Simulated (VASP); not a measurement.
The system is Fe.

```xyz
4
Lattice="3.2210 0.0000 0.0000 -1.6105 2.7894 0.0000 0.0000 0.0000 5.3146" Properties=species:S:1:pos:R:3 pbc="T T T"
Fe    0.0000    1.8596    2.3251
Fe    1.6105    0.9298    4.9824
Fe    1.6105    0.9298    2.9895
Fe    0.0000    1.8596    0.3322
```

This isn't the form of Fe at room conditions, which is bcc.

| Quantity | Value |
| --- | --- |
| Program | VASP 6.6.1 |
| Task | relaxation of cell and atoms |
| Functional | r2SCAN |
| Potentials or basis | VASP PAW PBE potentials, release 64 (Fe_sv) |
| Cutoff | 760 eV |
| k mesh | 6 × 6 × 4 |
| Occupations | gaussian, width 0.1 eV |
| Spin | no spin polarisation |

At the start: pressure 36.3 GPa; volume 11.94 Å³/atom.

Question: How do energy, volume and symmetry change on relaxing?

Answer: Over 37 steps the energy falls by 256.0 meV/atom and the volume is 13.42 Å³/atom (+12.4 %); space group P6_3/mmc (No. 194, to 0.1 Å) before and after.

Step by step:
| step | energy change (eV) | largest force (eV/Å) | pressure (GPa) | volume (Å³) |
| --- | --- | --- | --- | --- |
| 1 | 0.0000 | 0.1030 | 36.30 | 47.75 |
| 2 | 0.5925 | 0.1485 | -25.71 | 68.99 |
| 3 | -0.7471 | 0.1221 | -1.49 | 55.68 |
| 4 | -0.7492 | 0.1230 | -0.25 | 55.30 |
| 5 | -0.7492 | 0.1233 | 0.27 | 55.14 |
| 6 | -0.7500 | 0.0398 | 0.28 | 55.15 |
| 7 | -0.7502 | 0.0074 | 0.27 | 55.15 |
| 8 | -0.7506 | 0.0122 | -0.27 | 55.30 |
| 9 | -0.7506 | 0.0143 | -0.47 | 55.37 |
| 10 | -0.7509 | 0.0201 | -0.53 | 55.38 |
| 11 | -0.7519 | 0.0356 | -0.63 | 55.40 |
| 12 | -0.7544 | 0.0636 | -0.82 | 55.45 |
| 13 | -0.7628 | 0.1336 | -1.20 | 55.53 |
| 14 | -0.7997 | 0.3091 | -2.14 | 55.67 |
| 15 | -0.8916 | 0.6209 | -3.68 | 55.85 |
| 16 | -0.8094 | 1.2903 | -4.57 | 55.73 |
| 17 | -0.9033 | 0.8424 | -4.15 | 55.88 |
| 18 | -0.9034 | 0.8429 | -4.16 | 55.88 |
| 19 | -0.9035 | 0.8442 | -4.18 | 55.88 |
| 20 | -0.9038 | 0.8474 | -4.23 | 55.89 |
| 21 | -0.9041 | 0.8538 | -4.31 | 55.90 |
| 22 | -0.9043 | 0.8675 | -4.47 | 55.92 |
| 23 | -0.9048 | 0.8652 | -4.51 | 55.91 |
| 24 | -0.9063 | 0.8608 | -4.44 | 55.90 |
| 25 | -0.9092 | 0.8507 | -4.39 | 55.86 |
| 26 | -0.9150 | 0.8292 | -4.31 | 55.80 |
| 27 | -0.9261 | 0.7875 | -4.13 | 55.68 |
| 28 | -0.9463 | 0.7040 | -3.75 | 55.42 |
| 29 | -0.9788 | 0.5454 | -2.94 | 54.92 |
| 30 | -1.0086 | 0.1689 | -1.06 | 53.90 |
| 31 | -1.0126 | 0.1538 | -0.93 | 53.86 |
| 32 | -1.0208 | 0.1229 | -0.44 | 53.75 |
| 33 | -1.0191 | 0.0653 | 0.69 | 53.50 |
| 34 | -1.0231 | 0.1036 | -0.01 | 53.65 |
| 35 | -1.0231 | 0.1025 | 0.01 | 53.65 |
| 36 | -1.0236 | 0.0704 | -0.11 | 53.65 |
| 37 | -1.0241 | 0.0153 | -0.43 | 53.68 |

Final structure:
```
Fe
1.0
     3.57123    0.00000    0.00000
    -1.78562    3.09278    0.00000
     0.00000    0.00000    4.86001
Fe
4
Direct
  0.33333 0.66667 0.46200
  0.66667 0.33333 0.96200
  0.66667 0.33333 0.53800
  0.33333 0.66667 0.03800
```

Caveat: the k points lie up to 0.34 Å⁻¹ apart in the final cell, too coarse for converged energies and pressures of a metal; the PAW data sets were made with another functional, which shifts forces and pressure a little; the run has no spin polarisation.

Run time: the r2SCAN cell relaxation behind this (4 atoms in its input) took 72 min of wall time on one MPI rank of Intel Xeon 6975P-C (Granite Rapids). The command was `mpirun -np 1 vasp_std > vasp.out`. The host was shared, so the time is rough.
